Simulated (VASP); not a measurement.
# CaLa3 (Fm-3m) in VASP: single point with PBE

Aim: the single point of CaLa3 with PBE.

Program: VASP 6.6.1. These are calculated values, not measurements. Logs are shortened: lines on timing, memory, paths and dates and some standing lists are left out, and cuts for length are marked.

## (1) The cell of the first run

Symmetry: Fm-3m, No. 225, cubic system. Conventional cell: a = 8.123 Å, b = 8.123 Å, c = 8.123 Å, α = 90.00°, β = 90.00°, γ = 90.00°. Within 4.6 Å of Ca (site symmetry m-3m) lie 14 La at 3.52 to 4.06 Å. Within 4.6 Å of La (site symmetry -43m) lie 4 Ca at 3.52 Å and 10 La at 3.52 to 4.06 Å. Within 4.6 Å of La (site symmetry m-3m) lie 8 La at 3.52 Å and 6 Ca at 4.06 Å.

The cell was generated, and may not be a known phase.

## (2) Single point, PBE

The input, INCAR:

```
SYSTEM = CaLa3
  PREC = Accurate
  ENCUT = 530
  EDIFF = 1E-6
  ISMEAR = 0
  SIGMA = 0.1
  LREAL = .False.
  LASPH = .True.
  NELM = 300
  ALGO = All
  ISIF = 2
  LWAVE = .False.
  LCHARG = .False.
  GGA = PE
  NBANDS = 30
  GGA_COMPAT = .False.
  LMAXMIX = 6
  ISEARCH = 1
  KPAR = 4
```

The input, KPOINTS:

```
regular mesh
0
Gamma
  4 4 4
  0 0 0
```

The input, POSCAR:

```
CaLa3
1.0
    0.0000000000      4.0617305500      4.0617305500
    4.0617305500      0.0000000000      4.0617305500
    4.0617305500      4.0617305500      0.0000000000
Ca La
1 3
Direct
    0.5000000000      0.5000000000      0.5000000000
    0.2500000000      0.2500000000      0.2500000000
    0.7500000000      0.7500000000      0.7500000000
    0.0000000000      0.0000000000      0.0000000000
```

Potentials or basis: VASP PAW PBE potentials, release 64 (Ca_sv, La).

The run is started by

```
> cat potpaw_PBE.64/Ca_sv/POTCAR potpaw_PBE.64/La/POTCAR > POTCAR
> mpirun -np 4 vasp_std > vasp.out
```

OUTCAR:

```text
SYSTEM = CaLa3
   PREC = Accurate
   ENCUT = 530
   EDIFF = 1E-6
   ISMEAR = 0
   LREAL = .False.
   LASPH = .True.
   NELM = 300
   ISIF = 2
   GGA = PE

 ion  position               nearest neighbor table
   1  0.500  0.500  0.500-
   2  0.250  0.250  0.250-   4 3.52   4 3.52   4 3.52   4 3.52
   3  0.750  0.750  0.750-   4 3.52   4 3.52   4 3.52   4 3.52
   4  0.000  0.000  0.000-   3 3.52   3 3.52   3 3.52   2 3.52   3 3.52   2 3.52   2 3.52   2 3.52

  LATTYP: Found a face centered cubic cell.
 ALAT       =     8.1234611000

  Lattice vectors:

 A1 = (   0.0000000000,   4.0617305500,   4.0617305500)
 A2 = (   4.0617305500,   0.0000000000,   4.0617305500)
 A3 = (   4.0617305500,   4.0617305500,   0.0000000000)

Analysis of symmetry for initial positions (statically):
=====================================================================
 Subroutine PRICEL returns:
 Original cell was already a primitive cell.

 Routine SETGRP: Setting up the symmetry group for a
 face centered cubic supercell.

 Subroutine GETGRP returns: Found 48 space group operations
 (whereof 48 operations were pure point group operations)
 out of a pool of 48 trial point group operations.

The static configuration has the point symmetry O_h .

Analysis of symmetry for dynamics (positions and initial velocities):
=====================================================================
 Subroutine PRICEL returns:
 Original cell was already a primitive cell.

 Routine SETGRP: Setting up the symmetry group for a
 face centered cubic supercell.

 Subroutine GETGRP returns: Found 48 space group operations
 (whereof 48 operations were pure point group operations)
 out of a pool of 48 trial point group operations.

The dynamic configuration has the point symmetry O_h .

 Subroutine INISYM returns: Found 48 space group operations
 (whereof 48 operations are pure point group operations),
 and found     1 'primitive' translations

----------------------------------------------------------------------------------------

                                     Primitive cell

  volume of cell :     134.0181

  direct lattice vectors                    reciprocal lattice vectors
     0.000000000  4.061730550  4.061730550    -0.123100239  0.123100239  0.123100239
[... 71 lines left out ...]
   ENCUT  =  530.0 eV  38.95 Ry    6.24 a.u.  10.78 10.78 10.78*2*pi/ulx,y,z
   NELM   =    300;   NELMIN=  2; NELMDL= -5     # of ELM steps
   EDIFF  = 0.1E-05   stopping-criterion for ELM
   LREAL  =      F    real-space projection
   EDIFFG = 0.1E-04   stopping-criterion for IOM
   NSW    =      0    number of steps for IOM
   IBRION =     -1    ionic relax: 0-MD 1-quasi-New 2-CG
   NFREE  =      0    steps in history (QN), initial steepest desc. (CG)
   ISIF   =      2    stress and relaxation
   ISYM   =      2    0-nonsym 1-usesym 2-fastsym
   POTIM  = 0.5000    time-step for ionic-motion
   TEBEG  =    0.0;   TEEND  =   0.0 temperature during run
   PSTRESS=    0.0 pullay stress
   NELECT =      43.0000    total number of electrons
   NUPDOWN=      -1.0000    fix difference up-down
   EMIN   =  10.00;   EMAX   =-10.00  energy-range for DOS
   EFERMI =   0.00;   METHOD = LEGACY
   ISMEAR =     0;   SIGMA  =   0.10  broadening in eV -4-tet -1-fermi 0-gaus
   EFERMI_NEDOS =   21; number of points for ismear=-14 and -15
   IALGO  =     58    algorithm
   IMIX   =      4    mixing-type and parameters
     AMIX     =   0.40;   BMIX     =  1.00
     AMIX_MAG =   1.60;   BMIX_MAG =  1.00
  volume/ion in A,a.u.               =      33.50       226.10
  Fermi-wavevector in a.u.,A,eV,Ry     =   1.120753  2.117916 17.090102  1.256087
  Thomas-Fermi vector in A             =   2.257402
   LORBIT       =      0    0 simple, 1 ext, 2 COOP (PROOUT), +10 PAW based schemes
   GGA     = PE    functional components
   LHFCALC =     F    Hartree Fock is set to
   AEXX    =    0.0000 exact exchange contribution
   IVDW    =     0    specifies the selected vdW correction
   LEPSILON=     F    determine dielectric tensor
   LRPA    =     F    only Hartree local field effects (RPA)
 non-spin polarized calculation
 Gauss-broadening in eV      SIGMA  =   0.10
  energy-cutoff  :      530.00
  volume of cell :      134.02
 maximum number of plane-waves:      3733
 NGX is ok and might be reduce to    48

 number of electron      42.9999998 magnetization

 Free energy of the ion-electron system (eV)
  ---------------------------------------------------
  ext. energy  EPLUGINS =         0.00000000
  ---------------------------------------------------
  free energy    TOTEN  =       -15.87446721 eV

  energy without entropy =      -15.83961243  energy(sigma->0) =      -15.85703982

 E-fermi :   7.3775     XC(G=0):  -9.6290

 val. band max:        7.3331624845   @ k =   0.5000   0.2500   0.0000
 cond. band min:       7.4204657788   @ k =   0.5000   0.5000   0.0000
 fundamental gap:      0.0873032943
 Fermi energy:         7.3774881736

 k-point     1 :       0.0000    0.0000    0.0000
  band No.  band energies     occupation
      1     -33.6310      2.00000
      2     -25.4188      2.00000
      3     -25.2190      2.00000
      4     -25.0218      2.00000
      5     -14.6939      2.00000
      6     -14.6939      2.00000
[... 253 lines left out ...]
     29       8.9006      0.00000
     30       8.9220      0.00000

------------------------ aborting loop because EDIFF is reached ----------------------------------------

  FORCE on cell =-STRESS in cart. coord.  units (eV):
  Direction    XX          YY          ZZ          XY          YZ          ZX
  --------------------------------------------------------------------------------------
  -------------------------------------------------------------------------------------
  Total        3.6825353      3.6825353      3.6825353      0.0000000      0.0000000      0.0000000
  in kB       44.0244737     44.0244737     44.0244737      0.0000000      0.0000000      0.0000000
  external PRESSURE =      44.0244737 kB  Pullay stress =       0.0000000 kB

 VOLUME and BASIS-vectors are now :
 -----------------------------------------------------------------------------
  energy-cutoff  :      530.00
  volume of cell :      134.02
      direct lattice vectors                 reciprocal lattice vectors
     0.000000000  4.061730550  4.061730550    -0.123100239  0.123100239  0.123100239
     4.061730550  0.000000000  4.061730550     0.123100239 -0.123100239  0.123100239
     4.061730550  4.061730550  0.000000000     0.123100239  0.123100239 -0.123100239

 POSITION                                       TOTAL-FORCE (eV/Angst)
 -----------------------------------------------------------------------------------
      4.06173      4.06173      4.06173        -0.000000      0.000000     -0.000000
      2.03087      2.03087      2.03087        -0.000000     -0.000000      0.000000
      6.09260      6.09260      6.09260         0.000000     -0.000000     -0.000000
      0.00000      0.00000      0.00000        -0.000000      0.000000     -0.000000
 -----------------------------------------------------------------------------------
    total drift:                               -0.000000     -0.000000     -0.000000

  FREE ENERGIE OF THE ION-ELECTRON SYSTEM (eV)
  ---------------------------------------------------
  free  energy   TOTEN  =       -15.8744672094 eV

  energy  without entropy=      -15.8396171580  energy(sigma->0) =      -15.85704218
```

stdout:

```text
POSCAR found type information on POSCAR CaLa
 POSCAR found :  2 types and       4 ions
 scaLAPACK will be used
 LDA part: xc-table for (Slater+PW92), standard interpolation
 POSCAR, INCAR and KPOINTS ok, starting setup
[... 66 lines left out ...]
 gam= 0.664 trial= 0.663  step=  0.9490 mean=  0.6625
 gam= 0.732 g(H,U,f)=  0.277E-05 0.386E-07 0.742E-08 ort(H,U,f) = 0.513E-06-0.327E-07-0.551E-08
 gam= 0.732 trial= 0.691  step=  0.8659 mean=  0.6912
 gam= 0.636 g(H,U,f)=  0.175E-05 0.355E-07 0.706E-08 ort(H,U,f) = 0.431E-06-0.152E-07-0.552E-08
 gam= 0.636 trial= 0.709  step=  0.8529 mean=  0.7087
 gam= 0.659 g(H,U,f)=  0.116E-05 0.200E-07 0.455E-08 ort(H,U,f) = 0.391E-06 0.441E-08-0.861E-09
 gam= 0.659 trial= 0.723  step=  0.8598 mean=  0.7231
 final diagonalization occupied
```

It took 2 min on 4 MPI ranks of AMD EPYC 7R43 (Zen 3), shared host; peak memory 0.33 GiB.

What came out:

```
Free energy            : -15.8745 eV
Pressure               : 4.4 GPa
Band gap on the k mesh : zero (an odd number of electrons rules out a gap without spin polarisation)
```

Caveat: the cell stands under pressure; spin-orbit coupling is left out, which moves the levels of the heavy elements.

The gap in the log of VASP goes by the Fermi energy; the results here count the filled bands.